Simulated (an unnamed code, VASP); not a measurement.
# AlIn2Sb2As in VASP and in the unnamed code

```
CELL_PARAMETERS angstrom
4.49225 0.00000 0.00000
-2.24613 3.89041 0.00000
0.00000 0.00000 7.54244
ATOMIC_POSITIONS crystal
Al 0.00000 0.00000 0.00000
In 0.33333 0.66667 0.33940
In 0.66667 0.33333 0.66060
Sb 0.33333 0.66667 0.73116
Sb 0.66667 0.33333 0.26884
As 0.00000 0.00000 0.50000
```

Change from the starting cell: species swapped into the LiCeCu2P2 type (P-3m1, No. 164).

Alike in both runs: task single point; functional PBE; k mesh 6 × 6 × 2; occupations gaussian, width 0.1 eV; no spin polarisation.

|  | VASP | unnamed code |
| --- | --- | --- |
| version | VASP 6.6.1 | unnamed code |
| potentials or method | VASP PAW PBE potentials, release 64 (Al, In_d, Sb, As) | scalar-relativistic, plane waves, PAW |
| plane-wave cutoff (eV) | 520 | 420 |
| valence electrons in the cell | 44 | 74 |

VASP gave:

| Item | Value |
| --- | --- |
| gap on the k mesh at the Fermi level (eV) | none |
| pressure (GPa) | 23.3 |
| traceless stress, the component that is largest in VASP (GPa) | -11.27 |
| rms of the force components (eV/Å) | 1.016 |

**Question.** Which values does the unnamed code return?

**Answer.** gap on the k mesh at the Fermi level (eV): none; pressure (GPa): 23.2; traceless stress, the component that is largest in VASP (GPa): -11.29; rms of the force components (eV/Å): 1.013.

Atom by atom the forces differ by 0.008 eV/Å (rms over components). A gap of «none» marks a metal or a gap that the smearing closes. VASP's potentials hold 44 valence electrons a cell and the unnamed code's 74, so a difference there can come from the potentials and not from the codes.

The k mesh is coarse, so the values compare programs but aren't converged. Neither program's run includes spin-orbit coupling.

Time and hardware:

|  | VASP | unnamed code |
| --- | --- | --- |
| wall time | not given | 5 s |
| run on | 1 core | 1 thread |
| processor | Intel Xeon 6975P-C (Granite Rapids) | Arm Neoverse V2 |
| launch command | `mpirun -np 1 vasp_std > vasp.out` | `dft run input.yaml --threads 1 --pin off --max-ram 2560MiB --backend cpu --events-out ev --progress --plain --runs-dir out` |

Each time is that of a single run on a shared host, so it is rough. A time includes anything else that the run computed. The unnamed code was a development build. These times show the scale of the cost.
